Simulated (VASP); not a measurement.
# W (Im-3m) in VASP: single point with LDA

Aim: the single point of W with LDA.

Program: VASP 6.6.1. These are calculated values, not measurements. Logs are shortened: lines on timing, memory, paths and dates and some standing lists are left out, and cuts for length are marked.

**1. The cell of the first run**

Symmetry: Im-3m, No. 229, cubic system. The conventional cell has a = 3.136 Å, b = 3.136 Å, c = 3.136 Å, α = 90.00°, β = 90.00°, γ = 90.00°. W (site symmetry m-3m) has 14 W at 2.72 to 3.14 Å within 3.6 Å.

**2. Single point, LDA**

The input, INCAR:

```
SYSTEM = W
PREC = Accurate
ENCUT = 500
EDIFF = 1E-6
ISMEAR = 0
SIGMA = 0.1
LREAL = .False.
LASPH = .True.
NELM = 120
ALGO = Normal
ISIF = 2
LWAVE = .False.
LCHARG = .True.
GGA = CA
LELF = .True.
LVHAR = .True.
NBANDS = 13
GGA_COMPAT = .False.
```

The input, KPOINTS:

```
Automatic mesh
0
Gamma
  18 18 18
  0 0 0
```

The input, POSCAR:

```
W
1.0
   -1.5679295929      1.5679295929      1.5679295929
    1.5679295929     -1.5679295929      1.5679295929
    1.5679295929      1.5679295929     -1.5679295929
W
1
Direct
    0.0000000000      0.0000000000      0.0000000000
```

Potentials or basis: VASP PAW LDA potentials, release 64 (W_sv).

On the command line:

```sh
$ cat potpaw_LDA.64/W_sv/POTCAR > POTCAR
$ mpirun -np 1 vasp_std > vasp.out
```

OUTCAR:

```text
SYSTEM = W
   PREC = Accurate
   ENCUT = 500
   EDIFF = 1E-6
   ISMEAR = 0
   LREAL = .False.
   LASPH = .True.
   NELM = 120
   ISIF = 2
   GGA = CA

 ion  position               nearest neighbor table
   1  0.000  0.000  0.000-

  LATTYP: Found a body centered cubic cell.
 ALAT       =     3.1358591858

  Lattice vectors:

 A1 = (  -1.5679295929,   1.5679295929,   1.5679295929)
 A2 = (   1.5679295929,  -1.5679295929,   1.5679295929)
 A3 = (   1.5679295929,   1.5679295929,  -1.5679295929)

Analysis of symmetry for initial positions (statically):
=====================================================================
 Subroutine PRICEL returns:
 Original cell was already a primitive cell.

 Routine SETGRP: Setting up the symmetry group for a
 body centered cubic supercell.

 Subroutine GETGRP returns: Found 48 space group operations
 (whereof 48 operations were pure point group operations)
 out of a pool of 48 trial point group operations.

The static configuration has the point symmetry O_h .

Analysis of symmetry for dynamics (positions and initial velocities):
=====================================================================
 Subroutine PRICEL returns:
 Original cell was already a primitive cell.

 Routine SETGRP: Setting up the symmetry group for a
 body centered cubic supercell.

 Subroutine GETGRP returns: Found 48 space group operations
 (whereof 48 operations were pure point group operations)
 out of a pool of 48 trial point group operations.

The dynamic configuration has the point symmetry O_h .

 Subroutine INISYM returns: Found 48 space group operations
 (whereof 48 operations are pure point group operations),
 and found     1 'primitive' translations

----------------------------------------------------------------------------------------

                                     Primitive cell

  volume of cell :      15.4184

  direct lattice vectors                    reciprocal lattice vectors
    -1.567929593  1.567929593  1.567929593     0.000000000  0.318891870  0.318891870
     1.567929593 -1.567929593  1.567929593     0.318891870  0.000000000  0.318891870
     1.567929593  1.567929593 -1.567929593     0.318891870  0.318891870  0.000000000

  length of vectors
     2.715733718  2.715733718  2.715733718     0.450981208  0.450981208  0.450981208

  position of ions in fractional coordinates (direct lattice)
     0.000000000  0.000000000  0.000000000

  ion indices of the primitive-cell ions
   primitive index   ion index
                 1           1

----------------------------------------------------------------------------------------

 KPOINTS: Automatic mesh

Automatic generation of k-mesh.
 Grid dimensions read from file:
 generate k-points for:   18   18   18

 Generating k-lattice:

  Cartesian coordinates                     Fractional coordinates (reciprocal lattice)
     0.000000000  0.017716215  0.017716215     0.055555556  0.000000000  0.000000000
     0.017716215  0.000000000  0.017716215     0.000000000  0.055555556  0.000000000
     0.017716215  0.017716215  0.000000000     0.000000000  0.000000000  0.055555556

  Length of vectors
     0.025054512  0.025054512  0.025054512

  Shift w.r.t. Gamma in fractional coordinates (k-lattice)
     0.000000000  0.000000000  0.000000000

 Subroutine IBZKPT returns following result:
 ===========================================

 Found    195 irreducible k-points:

 Following reciprocal coordinates:
            Coordinates               Weight
  0.000000  0.000000  0.000000      1.000000
  0.055556  0.000000  0.000000     12.000000
  0.111111  0.000000  0.000000     12.000000
  0.166667  0.000000  0.000000     12.000000
  0.222222  0.000000  0.000000     12.000000
  0.277778  0.000000  0.000000     12.000000
[... 16 lines left out ...]
  0.333333  0.111111  0.000000     48.000000
  0.388889  0.111111  0.000000     48.000000
 [... further k-points ...]
   k-points           NKPTS =    195   k-points in BZ     NKDIM =    195   number of bands    NBANDS=     13
   number of dos      NEDOS =    301   number of ions     NIONS =      1
   total plane-waves  NPLWV =   8000
   dimension x,y,z NGX =    20 NGY =   20 NGZ =   20
   dimension x,y,z NGXF=    40 NGYF=   40 NGZF=   40
   ions per type =               1
   NGX,Y,Z   is equivalent  to a cutoff of  12.24, 12.24, 12.24 a.u.
   NGXF,Y,Z  is equivalent  to a cutoff of  24.49, 24.49, 24.49 a.u.
 SYSTEM =  W
   PREC   = accura    normal or accurate (medium, high low for compatibility)
   ISTART =      0    job   : 0-new  1-cont  2-samecut
   ICHARG =      2    charge: 1-file 2-atom 10-const
   ISPIN  =      1    spin polarized calculation?
   LNONCOLLINEAR =      F non collinear calculations
   LSORBIT =      F    spin-orbit coupling
   LASPH  =      T    aspherical Exc in radial PAW
   ENCUT  =  500.0 eV  36.75 Ry    6.06 a.u.   4.95  4.95  4.95*2*pi/ulx,y,z
   NELM   =    120;   NELMIN=  2; NELMDL= -5     # of ELM steps
   EDIFF  = 0.1E-05   stopping-criterion for ELM
   LREAL  =      F    real-space projection
   EDIFFG = 0.1E-04   stopping-criterion for IOM
   NSW    =      0    number of steps for IOM
   IBRION =     -1    ionic relax: 0-MD 1-quasi-New 2-CG
   NFREE  =      0    steps in history (QN), initial steepest desc. (CG)
   ISIF   =      2    stress and relaxation
   ISYM   =      2    0-nonsym 1-usesym 2-fastsym
   POTIM  = 0.5000    time-step for ionic-motion
   TEBEG  =    0.0;   TEEND  =   0.0 temperature during run
   PSTRESS=    0.0 pullay stress
   NELECT =      14.0000    total number of electrons
   NUPDOWN=      -1.0000    fix difference up-down
   EMIN   =  10.00;   EMAX   =-10.00  energy-range for DOS
   EFERMI =   0.00;   METHOD = LEGACY
   ISMEAR =     0;   SIGMA  =   0.10  broadening in eV -4-tet -1-fermi 0-gaus
   EFERMI_NEDOS =   21; number of points for ismear=-14 and -15
   IALGO  =     38    algorithm
   IMIX   =      4    mixing-type and parameters
     AMIX     =   0.40;   BMIX     =  1.00
     AMIX_MAG =   1.60;   BMIX_MAG =  1.00
  volume/ion in A,a.u.               =      15.42       104.05
  Fermi-wavevector in a.u.,A,eV,Ry     =   1.585274  2.995733 34.192707  2.513093
  Thomas-Fermi vector in A             =   2.684764
   LORBIT       =      0    0 simple, 1 ext, 2 COOP (PROOUT), +10 PAW based schemes
   GGA     = CA    functional components
   LHFCALC =     F    Hartree Fock is set to
   AEXX    =    0.0000 exact exchange contribution
   IVDW    =     0    specifies the selected vdW correction
   LEPSILON=     F    determine dielectric tensor
   LRPA    =     F    only Hartree local field effects (RPA)
 non-spin polarized calculation
 Gauss-broadening in eV      SIGMA  =   0.10
  energy-cutoff  :      500.00
  volume of cell :       15.42
 maximum number of plane-waves:       405
   NGX =  9   NGY =  9   NGZ =  9

 number of electron      14.0000004 magnetization

 Free energy of the ion-electron system (eV)
  ---------------------------------------------------
  ext. energy  EPLUGINS =         0.00000000
  ---------------------------------------------------
  free energy    TOTEN  =       -14.10065644 eV

  energy without entropy =      -14.09690663  energy(sigma->0) =      -14.09878154

 E-fermi :  11.7140     XC(G=0): -13.9861

 val. band max:       11.6920839169   @ k =   0.3889   0.0556   0.0556
 cond. band min:      11.7147444462   @ k =  -0.2778   0.3333   0.2222
 fundamental gap:      0.0226605293
 Fermi energy:        11.7139679638

 k-point     1 :       0.0000    0.0000    0.0000
  band No.  band energies     occupation
      1     -61.9886      2.00000
      2     -25.7521      2.00000
      3     -25.7521      2.00000
      4     -25.7521      2.00000
      5       2.0322      2.00000
      6      10.4176      2.00000
      7      10.4176      2.00000
      8      10.4176      2.00000
      9      13.9795      0.00000
     10      13.9795      0.00000
     11      26.3639      0.00000
     12      26.3639      0.00000
     13      26.3639      0.00000

 k-point     2 :       0.0556    0.0000    0.0000
  band No.  band energies     occupation
      1     -61.9839      2.00000
      2     -25.7993      2.00000
      3     -25.7667      2.00000
      4     -25.7524      2.00000
      5       2.1881      2.00000
      6      10.3226      2.00000
      7      10.3975      2.00000
      8      10.5679      2.00000
      9      13.8248      0.00000
     10      13.9801      0.00000
     11      26.4989      0.00000
     12      26.6266      0.00000
     13      26.7553      0.00000

 k-point     3 :       0.1111    0.0000    0.0000
  band No.  band energies     occupation
      1     -61.9704      2.00000
      2     -25.9336      2.00000
      3     -25.8084      2.00000
      4     -25.7531      2.00000
      5       2.6373      2.00000
      6      10.0604      2.00000
      7      10.3093      2.00000
      8      11.0138      2.00000
      9      13.4958      0.00000
     10      13.9897      0.00000
     11      26.8416      0.00000
     12      27.3907      0.00000
     13      27.7609      0.00000
[... 305 lines left out ...]
 k-point    23 :       0.3333    0.1111    0.0000
  band No.  band energies     occupation
      1     -61.8449      2.00000
      2     -27.0004      2.00000
      3     -26.2077      2.00000
      4     -25.8232      2.00000
      5       5.7860      2.00000
      6       8.3179      2.00000
      7      10.4954      2.00000
      8      13.6908      0.00000
      9      14.9044      0.00000
     10      17.3194      0.00000
     11      24.1166      0.00000
     12      25.3858      0.00000
     13      30.0596      0.00000

 k-point    24 :       0.3889    0.1111    0.0000
  band No.  band energies     occupation
      1     -61.8320      2.00000
      2     -27.0983      2.00000
      3     -26.2560      2.00000
      4     -25.8250      2.00000
      5       5.7518      2.00000
      6       8.1724      2.00000
      7      11.2741      2.00000
      8      13.7769      0.00000
      9      15.1610      0.00000
     10      18.4123      0.00000
     11      23.0618      0.00000
     12      24.5140      0.00000
     13      29.0192      0.00000

 [... further k-points ...]

------------------------ aborting loop because EDIFF is reached ----------------------------------------

  FORCE on cell =-STRESS in cart. coord.  units (eV):
  Direction    XX          YY          ZZ          XY          YZ          ZX
  --------------------------------------------------------------------------------------
  -------------------------------------------------------------------------------------
  Total        0.1881504      0.1881504      0.1881504     -0.0000000      0.0000000     -0.0000000
  in kB       19.5513161     19.5513161     19.5513161     -0.0000000      0.0000000     -0.0000000
  external PRESSURE =      19.5513161 kB  Pullay stress =       0.0000000 kB

 VOLUME and BASIS-vectors are now :
 -----------------------------------------------------------------------------
  energy-cutoff  :      500.00
  volume of cell :       15.42
      direct lattice vectors                 reciprocal lattice vectors
    -1.567929593  1.567929593  1.567929593     0.000000000  0.318891870  0.318891870
     1.567929593 -1.567929593  1.567929593     0.318891870  0.000000000  0.318891870
     1.567929593  1.567929593 -1.567929593     0.318891870  0.318891870  0.000000000

 POSITION                                       TOTAL-FORCE (eV/Angst)
 -----------------------------------------------------------------------------------
      0.00000      0.00000      0.00000         0.000000      0.000000     -0.000000
 -----------------------------------------------------------------------------------
    total drift:                                0.000000     -0.000000     -0.000000

  FREE ENERGIE OF THE ION-ELECTRON SYSTEM (eV)
  ---------------------------------------------------
  free  energy   TOTEN  =       -14.1006564393 eV

  energy  without entropy=      -14.0969066343  energy(sigma->0) =      -14.09878154
```

Run time: 48 s. Hardware: 1 thread of Intel Xeon 8481C, shared host; peak memory 0.15 GiB.

What came out:

* Free energy: -14.1007 eV
* Pressure: 2.0 GPa
* Band gap on the k mesh: zero (bands 7 and 8 overlap by 6.66 eV)

Levels at points of the mesh, in eV from the Fermi level:
```csv
k point,band 3,band 4,band 5,band 6,band 7,band 8,band 9,band 10,band 11,band 12
"(0.00, 0.00, 0.00)",-37.47,-37.47,-9.68,-1.30,-1.30,-1.30,2.27,2.27,14.65,14.65
"(0.50, 0.00, 0.00)",-37.93,-37.48,-6.43,-3.71,0.95,2.19,3.18,6.40,11.56,11.65
"(0.50, 0.50, 0.50)",-38.47,-38.47,-6.06,-6.06,5.36,5.36,5.36,8.59,8.59,8.59
```

Caveat: spin-orbit coupling is left out, which moves the levels of the heavy elements.

The gap in the log of VASP goes by the Fermi energy; the results here count the filled bands.